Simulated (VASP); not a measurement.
# Al (P6_3/mmc) in VASP: relaxation of cell and atoms with PBEsol+D3(BJ)

Aim: the relaxation of cell and atoms of Al with PBEsol+D3(BJ).

Program: VASP 6.6.1. These are calculated values, not measurements. Logs are shortened: lines on timing, memory, paths and dates and some standing lists are left out, and cuts for length are marked.

**1. The cell of the first run**

It takes space group P6_3/mmc (No. 194, hexagonal). Conventional cell: a = 2.827 Å, b = 2.827 Å, c = 9.186 Å, α = 90.00°, β = 90.00°, γ = 120.00°. Within 3.7 Å of Al (site symmetry -3m) lie 12 Al at 2.82 to 2.83 Å. Al (site symmetry -6m2) has 12 Al at 2.82 to 2.83 Å within 3.7 Å.

This isn't the form of Al at room conditions, which is fcc.

**2. Relaxation of cell and atoms, PBEsol+D3(BJ)**

The input, INCAR:

```
PREC     = Accurate       # precision mode
ENCUT    = 600            # plane-wave cutoff, eV
EDIFF    = 1E-7           # SCF threshold, eV
ISMEAR   = 0              # smearing method
SIGMA    = 0.1            # smearing width, eV
LREAL    = F              # projectors in reciprocal space
LASPH    = T              # aspherical terms in the spheres
NELM     = 60             # most SCF steps
ALGO     = Fast           # electronic algorithm
ISIF     = 3              # what is computed and relaxed
LWAVE    = F              # write WAVECAR
LCHARG   = F              # write CHGCAR
GGA      = PS             # functional
IVDW     = 12             # dispersion correction
IBRION   = 2              # ionic algorithm
NSW      = 100            # ionic steps
EDIFFG   = -0.005         # ionic threshold
```

The input, KPOINTS:

```
regular mesh
0
Gamma
  18 18 6
```

The input, POSCAR:

```
Al
1.0
    2.8270770242      0.0000000000      0.0000000000
   -1.4135385121      2.4483205214      0.0000000000
    0.0000000000      0.0000000000      9.1859930700
Al
4
Direct
    0.0000000000      0.0000000000      0.0000000000
    0.3333333300      0.6666666700      0.2500000000
    0.0000000000      0.0000000000      0.5000000000
    0.6666666700      0.3333333300      0.7500000000
```

Potentials or basis: VASP PAW PBE potentials, release 64 (Al).

The run is started by

```sh
> cat potpaw_PBE.64/Al/POTCAR > POTCAR
> mpirun -np 1 vasp_std > vasp.out
```

OUTCAR:

```text
PREC = Accurate
   ENCUT = 600
   EDIFF = 1E-7
   ISMEAR = 0
   LREAL = F
   LASPH = T
   NELM = 60
   ISIF = 3
   GGA = PS
   IVDW = 12
   IBRION = 2
   NSW = 100
   EDIFFG = -0.005
 IVDW          = 12

 ion  position               nearest neighbor table
   1  0.000  0.000  0.000-   2 2.82   4 2.82   2 2.82   4 2.82   4 2.82   2 2.82
   2  0.333  0.667  0.250-   1 2.82   3 2.82   1 2.82   3 2.82   1 2.82   3 2.82
   3  0.000  0.000  0.500-   2 2.82   4 2.82   2 2.82   4 2.82   4 2.82   2 2.82
   4  0.667  0.333  0.750-   1 2.82   3 2.82   1 2.82   3 2.82   1 2.82   3 2.82

  LATTYP: Found a hexagonal cell.
 ALAT       =     2.8270770242
 C/A-ratio  =     3.2492899880

  Lattice vectors:

 A1 = (   2.8270770242,   0.0000000000,   0.0000000000)
 A2 = (  -1.4135385121,   2.4483205214,   0.0000000000)
 A3 = (   0.0000000000,   0.0000000000,   9.1859930700)

Analysis of symmetry for initial positions (statically):
=====================================================================
 Subroutine PRICEL returns:
 Original cell was already a primitive cell.

 Routine SETGRP: Setting up the symmetry group for a
 hexagonal supercell.

 Subroutine GETGRP returns: Found 24 space group operations
 (whereof 12 operations were pure point group operations)
 out of a pool of 24 trial point group operations.

The static configuration has the point symmetry D_3d.
 The point group associated with its full space group is D_6h.

Analysis of symmetry for dynamics (positions and initial velocities):
=====================================================================
 Subroutine PRICEL returns:
 Original cell was already a primitive cell.

 Routine SETGRP: Setting up the symmetry group for a
 hexagonal supercell.

 Subroutine GETGRP returns: Found 24 space group operations
 (whereof 12 operations were pure point group operations)
 out of a pool of 24 trial point group operations.

The dynamic configuration has the point symmetry D_3d.
 The point group associated with its full space group is D_6h.

 Subroutine INISYM returns: Found 24 space group operations
 (whereof 12 operations are pure point group operations),
 and found     1 'primitive' translations

----------------------------------------------------------------------------------------

                                     Primitive cell

  volume of cell :      63.5817

  direct lattice vectors                    reciprocal lattice vectors
     2.827077024  0.000000000  0.000000000     0.353722234  0.204221627  0.000000000
    -1.413538512  2.448320521  0.000000000     0.000000000  0.408443254  0.000000000
     0.000000000  0.000000000  9.185993070     0.000000000  0.000000000  0.108861393

  length of vectors
     2.827077024  2.827077024  9.185993070     0.408443254  0.408443254  0.108861393

  position of ions in fractional coordinates (direct lattice)
     0.000000000  0.000000000  0.000000000
     0.333333330  0.666666670  0.250000000
     0.000000000  0.000000000  0.500000000
     0.666666670  0.333333330  0.750000000

  ion indices of the primitive-cell ions
   primitive index   ion index
                 1           1
                 2           2
                 3           3
                 4           4

----------------------------------------------------------------------------------------

 KPOINTS: regular mesh

Automatic generation of k-mesh.
 Grid dimensions read from file:
 generate k-points for:   18   18    6

 Generating k-lattice:

  Cartesian coordinates                     Fractional coordinates (reciprocal lattice)
     0.019651235  0.011345646  0.000000000     0.055555556 -0.000000000  0.000000000
     0.000000000  0.022691292  0.000000000     0.000000000  0.055555556  0.000000000
     0.000000000  0.000000000  0.018143565     0.000000000  0.000000000  0.166666667

  Length of vectors
     0.022691292  0.022691292  0.018143565

  Shift w.r.t. Gamma in fractional coordinates (k-lattice)
     0.000000000  0.000000000  0.000000000

 Subroutine IBZKPT returns following result:
 ===========================================

 Found    148 irreducible k-points:

 Following reciprocal coordinates:
            Coordinates               Weight
  0.000000  0.000000  0.000000      1.000000
  0.055556  0.000000  0.000000      6.000000
  0.111111  0.000000  0.000000      6.000000
  0.166667  0.000000  0.000000      6.000000
  0.222222  0.000000  0.000000      6.000000
  0.277778  0.000000  0.000000      6.000000
[... 16 lines left out ...]
  0.333333  0.111111  0.000000     12.000000
  0.388889  0.111111  0.000000     12.000000
 [... further k-points ...]
   k-points           NKPTS =    148   k-points in BZ     NKDIM =    148   number of bands    NBANDS=     10
   number of dos      NEDOS =    301   number of ions     NIONS =      4
   total plane-waves  NPLWV =  46080
   dimension x,y,z NGX =    24 NGY =   24 NGZ =   80
   dimension x,y,z NGXF=    48 NGYF=   48 NGZF=  160
   ions per type =               4
   NGX,Y,Z   is equivalent  to a cutoff of  14.11, 14.11, 14.48 a.u.
   NGXF,Y,Z  is equivalent  to a cutoff of  28.23, 28.23, 28.96 a.u.
 SYSTEM =  unknown system
   PREC   = accura    normal or accurate (medium, high low for compatibility)
   ISTART =      0    job   : 0-new  1-cont  2-samecut
   ICHARG =      2    charge: 1-file 2-atom 10-const
   ISPIN  =      1    spin polarized calculation?
   LNONCOLLINEAR =      F non collinear calculations
   LSORBIT =      F    spin-orbit coupling
   LASPH  =      T    aspherical Exc in radial PAW
   ENCUT  =  600.0 eV  44.10 Ry    6.64 a.u.   5.65  5.65 18.35*2*pi/ulx,y,z
   NELM   =     60;   NELMIN=  2; NELMDL= -5     # of ELM steps
   EDIFF  = 0.1E-06   stopping-criterion for ELM
   LREAL  =      F    real-space projection
   EDIFFG = -.5E-02   stopping-criterion for IOM
   NSW    =    100    number of steps for IOM
   IBRION =      2    ionic relax: 0-MD 1-quasi-New 2-CG
   NFREE  =      1    steps in history (QN), initial steepest desc. (CG)
   ISIF   =      3    stress and relaxation
   ISYM   =      2    0-nonsym 1-usesym 2-fastsym
   POTIM  = 0.5000    time-step for ionic-motion
   TEBEG  =    0.0;   TEEND  =   0.0 temperature during run
   PSTRESS=    0.0 pullay stress
   NELECT =      12.0000    total number of electrons
   NUPDOWN=      -1.0000    fix difference up-down
   EMIN   =  10.00;   EMAX   =-10.00  energy-range for DOS
   EFERMI =   0.00;   METHOD = LEGACY
   ISMEAR =     0;   SIGMA  =   0.10  broadening in eV -4-tet -1-fermi 0-gaus
   EFERMI_NEDOS =   21; number of points for ismear=-14 and -15
   IALGO  =     68    algorithm
   IMIX   =      4    mixing-type and parameters
     AMIX     =   0.40;   BMIX     =  1.00
     AMIX_MAG =   1.60;   BMIX_MAG =  1.00
  volume/ion in A,a.u.               =      15.90       107.27
  Fermi-wavevector in a.u.,A,eV,Ry     =   0.939055  1.774557 11.997959  0.881825
  Thomas-Fermi vector in A             =   2.066329
   LORBIT       =      0    0 simple, 1 ext, 2 COOP (PROOUT), +10 PAW based schemes
   GGA     = PS    functional components
   LHFCALC =     F    Hartree Fock is set to
   AEXX    =    0.0000 exact exchange contribution
   IVDW    =    12    specifies the selected vdW correction
   LEPSILON=     F    determine dielectric tensor
   LRPA    =     F    only Hartree local field effects (RPA)
 conjugate gradient relaxation of ions
 non-spin polarized calculation
 RMM-DIIS sequential band-by-band and
 Gauss-broadening in eV      SIGMA  =   0.10
  energy-cutoff  :      600.00
  volume of cell :       63.58
 maximum number of plane-waves:      2148
 NGX is ok and might be reduce to    24

--------------------------------------- Ionic step        1  -------------------------------------------

 number of electron      12.0000000 magnetization

 Free energy of the ion-electron system (eV)
  ---------------------------------------------------
  ext. energy  EPLUGINS =         0.00000000
  ---------------------------------------------------
  free energy    TOTEN  =       -16.31230782 eV

  energy without entropy =      -16.30452272  energy(sigma->0) =      -16.30841527

------------------------ aborting loop because EDIFF is reached ----------------------------------------

 Edisp (eV)   -1.31903

 E8    (eV) :    -0.8883

  FORCE on cell =-STRESS in cart. coord.  units (eV):
  Direction    XX          YY          ZZ          XY          YZ          ZX
  --------------------------------------------------------------------------------------
  -------------------------------------------------------------------------------------
  Total      -0.71614    -0.71614    -0.35110     0.00000     0.00000     0.00000
  in kB     -18.04583   -18.04583    -8.84729     0.00000     0.00000     0.00000
  external pressure =      -14.98 kB  Pullay stress =        0.00 kB
[... 149 lines left out ...]
  energy  without entropy=      -17.6297790838  energy(sigma->0) =      -17.63368992

--------------------------------------- Ionic step        5  -------------------------------------------

 number of electron      12.0000000 magnetization

 Free energy of the ion-electron system (eV)
  ---------------------------------------------------
  ext. energy  EPLUGINS =         0.00000000
  ---------------------------------------------------
  free energy    TOTEN  =       -16.29547033 eV

  energy without entropy =      -16.28777211  energy(sigma->0) =      -16.29162122

 E-fermi :   8.5153     XC(G=0): -10.4579

 val. band max:        8.5107734774   @ k =   0.3889   0.0556   0.0000
 cond. band min:       8.5167057012   @ k =   0.3889   0.1667   0.1667
 fundamental gap:      0.0059322239
 Fermi energy:         8.5152725289

 k-point     1 :       0.0000    0.0000    0.0000
  band No.  band energies     occupation
      1      -2.9838      2.00000
      2      -1.2489      2.00000
      3      -1.2420      2.00000
      4       3.6878      2.00000
      5       4.0114      2.00000
      6      11.9712      0.00000
      7      11.9827      0.00000
      8      19.6883      0.00000
      9      19.6888      0.00000
     10      19.8058      0.00000
[... 287 lines left out ...]
 k-point    24 :       0.3889    0.1111    0.0000
  band No.  band energies     occupation
      1       2.1120      2.00000
      2       3.7551      2.00000
      3       3.7617      2.00000
      4       4.7507      2.00000
      5       6.4547      2.00000
      6       6.4721      2.00000
      7       8.5382      0.74578
      8       9.0475      0.00000
      9      10.9092      0.00000
     10      11.1090      0.00000

 [... further k-points ...]

------------------------ aborting loop because EDIFF is reached ----------------------------------------

 Edisp (eV)   -1.34231

 E8    (eV) :    -0.9040

  FORCE on cell =-STRESS in cart. coord.  units (eV):
  Direction    XX          YY          ZZ          XY          YZ          ZX
  --------------------------------------------------------------------------------------
  -------------------------------------------------------------------------------------
  Total       0.01119     0.01119    -0.00039     0.00000     0.00000    -0.00000
  in kB       0.28699     0.28699    -0.00997     0.00000     0.00000    -0.00000
  external pressure =        0.19 kB  Pullay stress =        0.00 kB
[... 19 lines left out ...]
  FREE ENERGIE OF THE ION-ELECTRON SYSTEM (eV)
  ---------------------------------------------------
  free  energy   TOTEN  =       -17.6377756910 eV

  energy  without entropy=      -17.6300774730  energy(sigma->0) =      -17.63392658

 reached required accuracy - stopping structural energy minimisation
```

It took 1.8 min on 1 thread of Intel Xeon 6975P-C (Granite Rapids), shared host; peak memory 0.27 GiB.

What came out:

```yaml
Free_energy: -17.6378 eV
Relaxed_volume: 15.62 Å³/atom
Relaxed_cell: a = 2.801 Å, b = 2.801 Å, c = 9.196 Å, α = 90.00°, β = 90.00°, γ = 120.00°
Space_group_after_relaxing_to_0.1_Å: P6_3/mmc (No. 194)
Energy_gained_by_relaxing: 1.6 meV/atom
Ionic_steps: 5
Pressure_after_relaxing: 0.0 GPa
Band_gap_on_the_k_mesh: zero (bands 6 and 7 overlap by 5.54 eV)
Dispersion_energy_per_atom: -0.336 eV
```

Step by step:
| step | energy change (eV) | largest force (eV/Å) | pressure (GPa) | volume (Å³) |
| --- | --- | --- | --- | --- |
| 1 | 0.0000 | 0.0000 | -1.50 | 63.58 |
| 2 | -0.0057 | 0.0000 | 0.40 | 62.22 |
| 3 | -0.0059 | 0.0000 | 0.09 | 62.44 |
| 4 | -0.0063 | 0.0000 | 0.06 | 62.47 |
| 5 | -0.0064 | 0.0000 | 0.02 | 62.50 |

Final structure:
```
Al
1.0
     2.80126    0.00000    0.00000
    -1.40063    2.42596    0.00000
     0.00000    0.00000    9.19644
Al
4
Cartesian
  0.0000 0.0000 0.0000
  0.0000 1.6173 2.2991
  0.0000 0.0000 4.5982
  1.4006 0.8087 6.8973
```

Caveat: the PAW data sets were made with another functional, which shifts forces and pressure a little.
